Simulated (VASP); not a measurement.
# Mg16O17 (a cell with a defect) in VASP: notebook, part 3 of 3

VASP 6.6.1. The steps go on from the part before.

## Step 5: Single point, PBE

The input, INCAR:

```
SYSTEM = Mg16O17
ALGO = Normal
EDIFF = 1E-6
ENCUT = 520
GGA = PE
GGA_COMPAT = .False.
ISIF = 2
ISMEAR = -1
LASPH = .True.
LCHARG = .False.
LREAL = Auto
LWAVE = .False.
NBANDS = 89
NELECT = 136.0
NELM = 120
PREC = Accurate
SIGMA = 0.01
```

The input, KPOINTS:

```
k-points
0
Gamma
  1 1 1
  0 0 0
```

The input, POSCAR:

```
Mg16O17
1.0
   -4.2543812300      4.2543812300      4.2543812300
    4.2543812300     -4.2543812300      4.2543812300
    4.2543812300      4.2543812300     -4.2543812300
Mg O
16 17
Direct
    0.0072612241      0.0072181301      0.0049215063
   -0.0066415358      0.2479350938      0.7503019668
   -0.0066440996      0.5002615037      0.4979639479
    0.0072645588      0.7548822080      0.2572571625
    0.2479812793     -0.0066901037      0.7503026659
    0.2479226828      0.2478599137      0.4978928045
    0.2479821805      0.5002674127      0.2433433101
    0.2456876734      0.7526063129      0.0026374075
    0.5003139918     -0.0066941131      0.4979661214
    0.5003168246      0.2479398726      0.2433416215
    0.5003214185      0.5002731061      0.0026960007
    0.5002996687      0.7526451584      0.7502958434
    0.7549303642      0.0072213209      0.2572565547
    0.7526462261      0.2456365207      0.0026275032
    0.7526921305      0.5002612205      0.7502948713
    0.7526473780      0.7526016229      0.4956787836
    0.0063026376      0.0062512809      0.5126938448
    0.0063004375      0.2626537659      0.2562782731
   -0.0056758880      0.5002663413      0.0067124381
   -0.0056757170      0.7566802722      0.7503040379
    0.2627028482      0.0062493101      0.2562786534
    0.2439066740      0.2438600114     -0.0120925085
    0.1841395583      0.5002749497      0.7503040585
    0.2439045217      0.7378750105      0.4938949116
    0.5003107613     -0.0057182148      0.0067068890
    0.5003194927      0.1840994796      0.7502966891
    0.5003160213      0.5002684143      0.4341414645
    0.5003121952      0.7566721848      0.2443199413
    0.7567241056     -0.0057215479      0.7503018736
    0.7379170302      0.2438568445      0.4938886382
    0.7567174319      0.5002563091      0.2443146635
    0.8164633900      0.8164177263      0.0664634937
    0.5002927250      0.5002530271      0.7502938117
```

Potentials or basis: VASP PAW PBE potentials, release 64 (Mg, O).

Command:

```console
$ cat potpaw_PBE.64/Mg/POTCAR potpaw_PBE.64/O/POTCAR > POTCAR
$ mpirun -np 1 vasp_gam > vasp.out
```

OUTCAR:

```text
SYSTEM = Mg16O17
   EDIFF = 1E-6
   ENCUT = 520
   GGA = PE
   ISIF = 2
   ISMEAR = -1
   LASPH = .True.
   LREAL = Auto
   NELECT = 136.0
   NELM = 120
   PREC = Accurate

 ion  position               nearest neighbor table
   1  0.007  0.007  0.005-  32 1.92  22 2.09  29 2.10  20 2.10  18 2.16  21 2.16   6 2.97  14 2.97
                             8 2.97   7 2.97  10 2.97   2 2.98   5 2.98  13 3.04   4 3.04  15 3.05
   2  0.993  0.248  0.750-  23 1.92  29 2.09  22 2.10  17 2.10  19 2.16  30 2.16  15 2.97  14 2.97
                             7 2.97   9 2.97  13 2.97  16 2.98   1 2.98   3 3.04   8 3.04  11 3.05
   3  0.993  0.500  0.498-  23 1.92  31 2.09  24 2.10  18 2.10  30 2.16  20 2.16  15 2.97  10 2.97
                            13 2.97   5 2.97  16 2.97   4 2.98  14 2.98   2 3.04   8 3.04  12 3.05
   4  0.007  0.755  0.257-  32 1.92  24 2.09  19 2.10  31 2.10  17 2.16  21 2.16   6 2.97  16 2.97
                             8 2.97   5 2.97   9 2.97   3 2.98   7 2.98   1 3.04  13 3.04  11 3.05
   5  0.248  0.993  0.750-  26 1.92  20 2.09  17 2.10  22 2.10  25 2.16  24 2.16  12 2.97   8 2.97
                            10 2.97   4 2.97   3 2.97  16 2.98   1 2.98  14 3.04   9 3.04   6 3.05
   6  0.248  0.248  0.498-  33 1.86  21 2.12  17 2.12  18 2.12  27 2.45  26 2.45  23 2.45   1 2.97
                             4 2.97  13 2.97  15 3.04  12 3.04  11 3.04  10 3.05   9 3.05   7 3.05
   7  0.248  0.500  0.243-  27 1.92  19 2.09  18 2.10  24 2.10  28 2.16  22 2.16  11 2.97   9 2.97
                             2 2.97   8 2.97   1 2.97   4 2.98  14 2.98  10 3.04  16 3.04  12 3.05
   8  0.246  0.753  0.003-  23 1.92  21 2.09  25 2.10  28 2.10  20 2.16  19 2.16  15 2.97   1 2.97
                             5 2.97   4 2.97   7 2.97   9 2.98  10 2.98   2 3.04   3 3.04  12 3.05
   9  0.500  0.993  0.498-  26 1.92  28 2.09  30 2.10  21 2.10  24 2.16  29 2.16  12 2.97  16 2.97
[... 16 lines left out ...]
  18  0.006  0.263  0.256-  14 2.09   7 2.10   3 2.10   6 2.12   1 2.16  13 2.16
  19  0.994  0.500  0.007-   7 2.09   4 2.10  14 2.10  15 2.12   2 2.16   8 2.16
  20  0.994  0.757  0.750-   5 2.09   1 2.10  16 2.10  15 2.12   8 2.16   3 2.16
  21  0.263  0.006  0.256-   8 2.09  10 2.10   9 2.10   6 2.12   1 2.16   4 2.16
  22  0.244  0.244  0.988-   1 2.09   2 2.10   5 2.10  11 2.12  10 2.16   7 2.16
[... 8 lines left out ...]
  31  0.757  0.500  0.244-   3 2.09   4 2.10  14 2.10  11 2.12  10 2.16  16 2.16
  32  0.816  0.816  0.066-  13 1.92   4 1.92   1 1.92  11 2.45  15 2.45  12 2.45
  33  0.500  0.500  0.750-  11 1.86   6 1.86  12 1.86  15 1.86

  LATTYP: Found a body centered cubic cell.
 ALAT       =     8.5087624600

  Lattice vectors:

 A1 = (  -4.2543812300,   4.2543812300,   4.2543812300)
 A2 = (   4.2543812300,  -4.2543812300,   4.2543812300)
 A3 = (   4.2543812300,   4.2543812300,  -4.2543812300)

Analysis of symmetry for initial positions (statically):
=====================================================================
 Subroutine PRICEL returns:
 Original cell was already a primitive cell.

 Routine SETGRP: Setting up the symmetry group for a
 body centered cubic supercell.

 Subroutine GETGRP returns: Found  1 space group operations
 (whereof  1 operations were pure point group operations)
 out of a pool of 48 trial point group operations.

The static configuration has the point symmetry C_1 .

Analysis of symmetry for dynamics (positions and initial velocities):
=====================================================================
 Subroutine PRICEL returns:
 Original cell was already a primitive cell.

 Routine SETGRP: Setting up the symmetry group for a
 body centered cubic supercell.

 Subroutine GETGRP returns: Found  1 space group operations
 (whereof  1 operations were pure point group operations)
 out of a pool of 48 trial point group operations.

The dynamic configuration has the point symmetry C_1 .

 Subroutine INISYM returns: Found  1 space group operations
 (whereof  1 operations are pure point group operations),
 and found     1 'primitive' translations
[... 122 lines left out ...]
   NGXF,Y,Z  is equivalent  to a cutoff of  25.27, 25.27, 25.27 a.u.
 SYSTEM =  Mg16O17
   PREC   = accura    normal or accurate (medium, high low for compatibility)
   ISTART =      0    job   : 0-new  1-cont  2-samecut
   ICHARG =      2    charge: 1-file 2-atom 10-const
   ISPIN  =      1    spin polarized calculation?
   LNONCOLLINEAR =      F non collinear calculations
   LSORBIT =      F    spin-orbit coupling
   LASPH  =      T    aspherical Exc in radial PAW
   ENCUT  =  520.0 eV  38.22 Ry    6.18 a.u.  13.70 13.70 13.70*2*pi/ulx,y,z
   NELM   =    120;   NELMIN=  2; NELMDL= -5     # of ELM steps
   EDIFF  = 0.1E-05   stopping-criterion for ELM
   LREAL  =      T    real-space projection
   EDIFFG = 0.1E-04   stopping-criterion for IOM
   NSW    =      0    number of steps for IOM
   IBRION =     -1    ionic relax: 0-MD 1-quasi-New 2-CG
   NFREE  =      0    steps in history (QN), initial steepest desc. (CG)
   ISIF   =      2    stress and relaxation
   ISYM   =      2    0-nonsym 1-usesym 2-fastsym
   POTIM  = 0.5000    time-step for ionic-motion
   TEBEG  =    0.0;   TEEND  =   0.0 temperature during run
   PSTRESS=    0.0 pullay stress
   NELECT =     136.0000    total number of electrons
   NUPDOWN=      -1.0000    fix difference up-down
   EMIN   =  10.00;   EMAX   =-10.00  energy-range for DOS
   EFERMI =   0.00;   METHOD = LEGACY
   ISMEAR =    -1;   SIGMA  =   0.01  broadening in eV -4-tet -1-fermi 0-gaus
   EFERMI_NEDOS =   21; number of points for ismear=-14 and -15
   IALGO  =     38    algorithm
   IMIX   =      4    mixing-type and parameters
     AMIX     =   0.40;   BMIX     =  1.00
     AMIX_MAG =   1.60;   BMIX_MAG =  1.00
  volume/ion in A,a.u.               =       9.33        62.99
  Fermi-wavevector in a.u.,A,eV,Ry     =   1.246612  2.355756 21.144027  1.554042
  Thomas-Fermi vector in A             =   2.380782
   LORBIT       =      0    0 simple, 1 ext, 2 COOP (PROOUT), +10 PAW based schemes
   GGA     = PE    functional components
   LHFCALC =     F    Hartree Fock is set to
   AEXX    =    0.0000 exact exchange contribution
   IVDW    =     0    specifies the selected vdW correction
   LEPSILON=     F    determine dielectric tensor
   LRPA    =     F    only Hartree local field effects (RPA)
 non-spin polarized calculation
  energy-cutoff  :      520.00
  volume of cell :      308.01
 maximum number of plane-waves:      4196
 NGX is ok and might be reduce to    54

 number of electron     136.0000001 magnetization

 Free energy of the ion-electron system (eV)
  ---------------------------------------------------
  ext. energy  EPLUGINS =         0.00000000
  ---------------------------------------------------
  free energy    TOTEN  =      -180.18684151 eV

  energy without entropy =     -180.18684151  energy(sigma->0) =     -180.18684151

 E-fermi :   5.2728     XC(G=0): -11.1320

 val. band max:        4.9896444256   @ k =   0.0000   0.0000   0.0000
 cond. band min:       7.7025518825   @ k =   0.0000   0.0000   0.0000
 fundamental gap:      2.7129074570
 Fermi energy:         5.2727985751

 k-point     1 :       0.0000    0.0000    0.0000
  band No.  band energies     occupation
      1     -14.2370      2.00000
      2     -13.2576      2.00000
      3     -13.2574      2.00000
      4     -13.1384      2.00000
      5     -13.1384      2.00000
      6     -13.1381      2.00000
[... 72 lines left out ...]
     79      12.0925      0.00000
     80      12.5891      0.00000
 [bands above 80 left out]

------------------------ aborting loop because EDIFF is reached ----------------------------------------

  FORCE on cell =-STRESS in cart. coord.  units (eV):
  Direction    XX          YY          ZZ          XY          YZ          ZX
  --------------------------------------------------------------------------------------
  -------------------------------------------------------------------------------------
  Total       36.2503093     36.2455060     36.2417174      0.0003636     -0.0004488      0.0008586
  in kB      188.5615312    188.5365461    188.5168387      0.0018915     -0.0023344      0.0044660
  external PRESSURE =     188.5383053 kB  Pullay stress =       0.0000000 kB

 VOLUME and BASIS-vectors are now :
 -----------------------------------------------------------------------------
  energy-cutoff  :      520.00
  volume of cell :      308.01
      direct lattice vectors                 reciprocal lattice vectors
    -4.254381230  4.254381230  4.254381230     0.000000000  0.117525904  0.117525904
     4.254381230 -4.254381230  4.254381230     0.117525904  0.000000000  0.117525904
     4.254381230  4.254381230 -4.254381230     0.117525904  0.117525904  0.000000000

 POSITION                                       TOTAL-FORCE (eV/Angst)
 -----------------------------------------------------------------------------------
      0.02075      0.02112      0.04066        -0.002909     -0.002997     -0.005144
      0.02076      6.36339      2.08887        -0.003042      0.002530      0.005205
      0.02072      4.21634      4.23589        -0.002861      0.004840      0.002710
      4.27512     -2.08618      2.14799        -0.002834     -0.005474     -0.002671
      6.36299      0.02116      2.08885         0.002856     -0.003226      0.005357
      2.11796      2.11849     -0.00898         0.005164      0.004714      0.004683
[... 25 lines left out ...]
      0.28257      0.28296      6.66414         0.006902      0.006386      0.007232
      3.19187      3.19220      1.06467        -0.001626     -0.001734     -0.000995
 -----------------------------------------------------------------------------------
    total drift:                               -0.001227      0.003420      0.000628

  FREE ENERGIE OF THE ION-ELECTRON SYSTEM (eV)
  ---------------------------------------------------
  free  energy   TOTEN  =      -180.1868415109 eV

  energy  without entropy=     -180.1868415109  energy(sigma->0) =     -180.18684151
```

Run time: 93 s. Hardware: 1 thread of Intel Xeon 8481C, shared host; peak memory 0.39 GiB.

Results:

* Free energy: -180.1868 eV
* Largest force: 0.016 eV/Å

Forces in eV/Å, atoms in the order of the input:
```
Mg  -0.003 -0.003 -0.005
Mg  -0.003  0.003  0.005
Mg  -0.003  0.005  0.003
Mg  -0.003 -0.005 -0.003
Mg   0.003 -0.003  0.005
Mg   0.005  0.005  0.005
Mg   0.003  0.005 -0.003
Mg  -0.006  0.002  0.002
Mg   0.005 -0.003  0.003
Mg   0.005  0.002 -0.003
Mg  -0.005 -0.005  0.005
Mg  -0.005  0.005 -0.005
Mg  -0.005 -0.003 -0.003
Mg   0.003 -0.005  0.002
Mg   0.005 -0.005 -0.005
Mg   0.003  0.003 -0.006
O   -0.002 -0.002 -0.013
O   -0.002 -0.013 -0.002
O   -0.004  0.014  0.004
O   -0.005  0.005  0.013
O   -0.013 -0.002 -0.002
O    0.004  0.005 -0.014
O    0.006 -0.007 -0.007
O    0.004 -0.014  0.004
O    0.014 -0.003  0.003
O   -0.007  0.006 -0.007
O   -0.007 -0.007  0.006
O    0.014  0.005 -0.004
O    0.004 -0.003  0.014
O   -0.014  0.005  0.004
O    0.004  0.014 -0.003
O    0.007  0.006  0.007
O   -0.002 -0.002 -0.001
```

Caveat: the k points lie up to 1.04 Å⁻¹ apart, too coarse for converged energies, forces and pressures; the cell carries a net charge on a neutralising background, which shifts energy and pressure; the cell is charged against a uniform background, so pressure and absolute levels hang on convention.
